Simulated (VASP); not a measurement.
# BaGaSiCl (P3m1) in VASP: a series of runs

The runs below take BaGaSiCl through single point, with PBE.

Program: VASP 6.6.1. These are calculated values, not measurements. Logs are shortened: lines on timing, memory, paths and dates and some standing lists are left out, and cuts for length are marked.

### Step 1. The cell of the first run

It takes space group P3m1 (No. 156, trigonal). Conventional cell: a = 4.319 Å, b = 4.319 Å, c = 7.469 Å, α = 90.00°, β = 90.00°, γ = 120.00°. Within 4.0 Å of Ba (site symmetry 3m) lie 3 Cl at 3.06 Å and 3 Si at 3.37 Å and 3 Ga at 3.69 Å. Within 3.3 Å of Ga (site symmetry 3m) lie 3 Si at 2.53 Å and 1 Cl at 2.98 Å. Si (site symmetry 3m) has 3 Ga at 2.53 Å and 3 Ba at 3.37 Å within 3.4 Å. Cl (site symmetry 3m) has 1 Ga at 2.98 Å and 3 Ba at 3.06 Å within 3.9 Å.

The cell was generated, and may not be a known phase.

### Step 2. Single point, PBE

Contents of INCAR:

```
SYSTEM = BaGaSiCl
PREC = Accurate
ENCUT = 500
EDIFF = 1E-6
ISMEAR = 0
SIGMA = 0.15
LREAL = .False.
LASPH = .True.
NELM = 120
ALGO = Normal
ISIF = 2
LWAVE = .False.
LCHARG = .False.
GGA = PE
NBANDS = 25
GGA_COMPAT = .False.
```

Contents of KPOINTS:

```
Automatic mesh
0
Gamma
  4 4 3
  0 0 0
```

Contents of POSCAR:

```
BaGaSiCl
1.0
    4.3186773454      0.0000000000      0.0000000000
   -2.1593386727      3.7400842918      0.0000000000
    0.0000000000      0.0000000000      7.4694032590
Ba Ga Si Cl
1 1 1 1
Direct
    0.3333333333      0.6666666667      0.1166561662
    0.0000000000      0.0000000000      0.4814039002
    0.6666666667      0.3333333333      0.4202150458
    0.0000000000      0.0000000000      0.8803249079
```

Potentials or basis: VASP PAW PBE potentials, release 64 (Ba_sv, Ga_d, Si, Cl).

Launch:

```bash
$ cat potpaw_PBE.64/Ba_sv/POTCAR potpaw_PBE.64/Ga_d/POTCAR potpaw_PBE.64/Si/POTCAR potpaw_PBE.64/Cl/POTCAR > POTCAR
$ mpirun -np 1 vasp_std > vasp.out
```

OUTCAR:

```text
SYSTEM = BaGaSiCl
   PREC = Accurate
   ENCUT = 500
   EDIFF = 1E-6
   ISMEAR = 0
   LREAL = .False.
   LASPH = .True.
   NELM = 120
   ISIF = 2
   GGA = PE

 ion  position               nearest neighbor table
   1  0.333  0.667  0.117-   4 3.06   4 3.06   4 3.06   3 3.37   3 3.37   3 3.37   2 3.69   2 3.69
                             2 3.69
   2  0.000  0.000  0.481-   3 2.53   3 2.53   3 2.53   1 3.69   1 3.69   1 3.69
   3  0.667  0.333  0.420-   2 2.53   2 2.53   2 2.53   1 3.37   1 3.37   1 3.37
   4  0.000  0.000  0.880-   1 3.06   1 3.06   1 3.06

  LATTYP: Found a hexagonal cell.
 ALAT       =     4.3186773454
 C/A-ratio  =     1.7295580711

  Lattice vectors:

 A1 = (   4.3186773454,   0.0000000000,   0.0000000000)
 A2 = (  -2.1593386727,   3.7400842918,   0.0000000000)
 A3 = (   0.0000000000,   0.0000000000,   7.4694032590)

Analysis of symmetry for initial positions (statically):
=====================================================================
 Subroutine PRICEL returns:
 Original cell was already a primitive cell.

 Routine SETGRP: Setting up the symmetry group for a
 hexagonal supercell.

 Subroutine GETGRP returns: Found  6 space group operations
 (whereof  6 operations were pure point group operations)
 out of a pool of 24 trial point group operations.

The static configuration has the point symmetry C_3v.

Analysis of symmetry for dynamics (positions and initial velocities):
=====================================================================
 Subroutine PRICEL returns:
 Original cell was already a primitive cell.

 Routine SETGRP: Setting up the symmetry group for a
 hexagonal supercell.

 Subroutine GETGRP returns: Found  6 space group operations
 (whereof  6 operations were pure point group operations)
 out of a pool of 24 trial point group operations.

The dynamic configuration has the point symmetry C_3v.

 Subroutine INISYM returns: Found  6 space group operations
 (whereof  6 operations are pure point group operations),
 and found     1 'primitive' translations

----------------------------------------------------------------------------------------

                                     Primitive cell

  volume of cell :     120.6474

[... 72 lines left out ...]
   LSORBIT =      F    spin-orbit coupling
   LASPH  =      T    aspherical Exc in radial PAW
   ENCUT  =  500.0 eV  36.75 Ry    6.06 a.u.   7.87  7.87 13.62*2*pi/ulx,y,z
   NELM   =    120;   NELMIN=  2; NELMDL= -5     # of ELM steps
   EDIFF  = 0.1E-05   stopping-criterion for ELM
   LREAL  =      F    real-space projection
   EDIFFG = 0.1E-04   stopping-criterion for IOM
   NSW    =      0    number of steps for IOM
   IBRION =     -1    ionic relax: 0-MD 1-quasi-New 2-CG
   NFREE  =      0    steps in history (QN), initial steepest desc. (CG)
   ISIF   =      2    stress and relaxation
   ISYM   =      2    0-nonsym 1-usesym 2-fastsym
   POTIM  = 0.5000    time-step for ionic-motion
   TEBEG  =    0.0;   TEEND  =   0.0 temperature during run
   PSTRESS=    0.0 pullay stress
   NELECT =      34.0000    total number of electrons
   NUPDOWN=      -1.0000    fix difference up-down
   EMIN   =  10.00;   EMAX   =-10.00  energy-range for DOS
   EFERMI =   0.00;   METHOD = LEGACY
   ISMEAR =     0;   SIGMA  =   0.15  broadening in eV -4-tet -1-fermi 0-gaus
   EFERMI_NEDOS =   21; number of points for ismear=-14 and -15
   IALGO  =     38    algorithm
   IMIX   =      4    mixing-type and parameters
     AMIX     =   0.40;   BMIX     =  1.00
     AMIX_MAG =   1.60;   BMIX_MAG =  1.00
  volume/ion in A,a.u.               =      30.16       203.54
  Fermi-wavevector in a.u.,A,eV,Ry     =   1.073318  2.028277 15.674071  1.152012
  Thomas-Fermi vector in A             =   2.209114
   LORBIT       =      0    0 simple, 1 ext, 2 COOP (PROOUT), +10 PAW based schemes
   GGA     = PE    functional components
   LHFCALC =     F    Hartree Fock is set to
   AEXX    =    0.0000 exact exchange contribution
   IVDW    =     0    specifies the selected vdW correction
   LEPSILON=     F    determine dielectric tensor
   LRPA    =     F    only Hartree local field effects (RPA)
 non-spin polarized calculation
 Gauss-broadening in eV      SIGMA  =   0.15
  energy-cutoff  :      500.00
  volume of cell :      120.65
 maximum number of plane-waves:      3074
 NGX is ok and might be reduce to    32
   NGX = 15   NGY = 15   NGZ = 27

 number of electron      33.9999988 magnetization

 Free energy of the ion-electron system (eV)
  ---------------------------------------------------
  ext. energy  EPLUGINS =         0.00000000
  ---------------------------------------------------
  free energy    TOTEN  =       -15.41127070 eV

  energy without entropy =      -15.41101612  energy(sigma->0) =      -15.41114341

 E-fermi :   3.0451     XC(G=0):  -8.4613

 val. band max:        2.7587127577   @ k =   0.0000   0.0000   0.0000
 cond. band min:       3.3598364252   @ k =   0.5000   0.0000   0.3333
 fundamental gap:      0.6011236675
 Fermi energy:         3.0451436295

 k-point     1 :       0.0000    0.0000    0.0000
  band No.  band energies     occupation
      1     -25.1532      2.00000
      2     -13.2147      2.00000
      3     -11.8067      2.00000
      4     -11.7444      2.00000
      5     -11.7444      2.00000
      6     -11.6660      2.00000
[... 241 lines left out ...]
     24       8.4970      0.00000
     25       8.6996      0.00000

------------------------ aborting loop because EDIFF is reached ----------------------------------------

  FORCE on cell =-STRESS in cart. coord.  units (eV):
  Direction    XX          YY          ZZ          XY          YZ          ZX
  --------------------------------------------------------------------------------------
  -------------------------------------------------------------------------------------
  Total        0.3054026      0.3054026      0.4164018     -0.0000000     -0.0000000      0.0000000
  in kB        4.0556953      4.0556953      5.5297455     -0.0000000     -0.0000000      0.0000000
  external PRESSURE =       4.5470454 kB  Pullay stress =       0.0000000 kB

 VOLUME and BASIS-vectors are now :
 -----------------------------------------------------------------------------
  energy-cutoff  :      500.00
  volume of cell :      120.65
      direct lattice vectors                 reciprocal lattice vectors
     4.318677345  0.000000000  0.000000000     0.231552376  0.133686827  0.000000000
    -2.159338673  3.740084292  0.000000000     0.000000000  0.267373653  0.000000000
     0.000000000  0.000000000  7.469403259     0.000000000  0.000000000  0.133879504

 POSITION                                       TOTAL-FORCE (eV/Angst)
 -----------------------------------------------------------------------------------
     -0.00000      2.49339      0.87135        -0.000000      0.000000      0.051847
      0.00000      0.00000      3.59580         0.000000     -0.000000     -0.052912
      2.15934      1.24669      3.13876        -0.000000     -0.000000      0.055931
      0.00000      0.00000      6.57550         0.000000     -0.000000     -0.054866
 -----------------------------------------------------------------------------------
    total drift:                               -0.000000     -0.000000      0.000411

  FREE ENERGIE OF THE ION-ELECTRON SYSTEM (eV)
  ---------------------------------------------------
  free  energy   TOTEN  =       -15.4112707003 eV

  energy  without entropy=      -15.4110161193  energy(sigma->0) =      -15.41114341
```

OSZICAR:

```text
N       E                     dE             d eps       ncg     rms          rms(c)
DAV:   1     0.257486005719E+03    0.25749E+03   -0.14505E+04   450   0.141E+03
DAV:   2     0.151066124344E+02   -0.24238E+03   -0.22774E+03   506   0.336E+02
DAV:   3    -0.146843928840E+02   -0.29791E+02   -0.29342E+02   644   0.108E+02
DAV:   4    -0.159926259322E+02   -0.13082E+01   -0.13027E+01   625   0.221E+01
DAV:   5    -0.160404956600E+02   -0.47870E-01   -0.47844E-01   700   0.348E+00    0.562E+00
DAV:   6    -0.154462446211E+02    0.59425E+00   -0.11775E+00   556   0.879E+00    0.323E+00
DAV:   7    -0.154010382049E+02    0.45206E-01   -0.48758E-01   588   0.335E+00    0.146E+00
DAV:   8    -0.154086701191E+02   -0.76319E-02   -0.65227E-02   554   0.209E+00    0.337E-01
DAV:   9    -0.154102021331E+02   -0.15320E-02   -0.10657E-02   596   0.922E-01    0.150E-01
DAV:  10    -0.154112078818E+02   -0.10057E-02   -0.24643E-03   516   0.317E-01    0.605E-02
DAV:  11    -0.154112621818E+02   -0.54300E-04   -0.35382E-04   588   0.106E-01    0.435E-02
DAV:  12    -0.154112552206E+02    0.69611E-05   -0.72351E-05   562   0.429E-02    0.206E-02
DAV:  13    -0.154112689294E+02   -0.13709E-04   -0.40339E-05   508   0.383E-02    0.666E-03
DAV:  14    -0.154112704309E+02   -0.15015E-05   -0.57399E-06   508   0.116E-02    0.449E-03
DAV:  15    -0.154112707003E+02   -0.26936E-06   -0.54620E-07   388   0.565E-03
   1 F= -.15411271E+02 E0= -.15411143E+02  d E =-.254581E-03
```

stdout:

```text
POSCAR found type information on POSCAR BaGaSiCl
 POSCAR found :  4 types and       4 ions
 scaLAPACK will be used
 LDA part: xc-table for (Slater+PW92), standard interpolation
 POSCAR, INCAR and KPOINTS ok, starting setup
 FFT: planning ... GRIDC
 FFT: planning ... GRID_SOFT
 FFT: planning ... GRID
 WAVECAR not read
 entering main loop
```

Wall time 37 s (1 thread of AMD EPYC 7R13, shared host); peak memory 0.24 GiB.

Results:

```
Free energy            : -15.4113 eV
Pressure               : 0.5 GPa
Largest force          : 0.056 eV/Å
Band gap on the k mesh : 0.60 eV (least direct gap 0.80 eV)
```

Forces in eV/Å, atoms in the order of the input:
```
Ba   0.000  0.000  0.052
Ga   0.000  0.000 -0.053
Si   0.000  0.000  0.056
Cl   0.000  0.000 -0.055
```

Caveat: semilocal functionals underestimate gaps, and a narrow one can read as zero; spin-orbit coupling is left out, which moves the levels of the heavy elements.

### Step 3. Single point, PBE

This run uses another cell than the first one, of 33.01 Å³/atom.

Contents of INCAR:

```
SYSTEM = BaGaSiCl
  PREC = Accurate
  ENCUT = 500
  EDIFF = 1E-6
  ISMEAR = 0
  SIGMA = 0.15
  LREAL = .FALSE.
  LASPH = .TRUE.
  NELM = 120
  ALGO = Normal
  ISIF = 2
  LWAVE = .FALSE.
  LCHARG = .FALSE.
  GGA = PE
  NBANDS = 25
  GGA_COMPAT = .FALSE.
```

Contents of KPOINTS:

```
Automatic mesh
0
G
  4 4 3
  0 0 0
```

Contents of POSCAR:

```
BaGaSiCl
1.0
    5.6146997877      0.0000000035      0.0000000000
   -2.8073498969      4.8624726491      0.0000000000
    0.0000000000      0.0000000000      4.8362382000
Ba Ga Si Cl
1 1 1 1
Direct
    0.3333333333      0.6666666667      0.1524455344
    0.0000000000      0.0000000000      0.4589367361
    0.0000000000      0.0000000000      0.9460061743
    0.6666666667      0.3333333333      0.3614115252
```

Potentials or basis: VASP PAW PBE potentials, release 64 (Ba_sv, Ga_d, Si, Cl).

Launch:

```bash
$ cat potpaw_PBE.64/Ba_sv/POTCAR potpaw_PBE.64/Ga_d/POTCAR potpaw_PBE.64/Si/POTCAR potpaw_PBE.64/Cl/POTCAR > POTCAR
$ mpirun -np 1 vasp_std > vasp.out
```

It took 55 s on 1 thread of AMD EPYC 7R13, shared host; peak memory 0.26 GiB.

The run converged. Its results:

```
Free energy            : -13.7131 eV
Pressure               : 0.3 GPa
Largest force          : 0.018 eV/Å
Band gap on the k mesh : zero (bands 17 and 18 overlap by 0.48 eV)
```

Forces on the atoms (eV/Å):
```
Ba   0.000  0.000 -0.012
Ga   0.000  0.000 -0.003
Si   0.000  0.000  0.018
Cl   0.000  0.000 -0.003
```

Stress tensor (GPa, compression positive):
```
0.45 0.00 0.00
0.00 0.45 0.00
0.00 0.00 0.14
```

Levels at points of the mesh, in eV from the Fermi level:
```
           k point  band 15  band 16  band 17  band 18  band 19  band 20
(0.00, 0.00, 0.00)    -1.81    -1.16    -0.32    -0.32     1.89     2.92
(0.50, 0.00, 0.00)    -2.02    -1.42    -0.72    -0.25     1.84     2.91
```

Caveat: the k points lie up to 0.43 Å⁻¹ apart; semilocal functionals underestimate gaps, and a narrow one can read as zero; spin-orbit coupling is left out, which moves the levels of the heavy elements.

The gap in the log of VASP goes by the Fermi energy; the results here count the filled bands.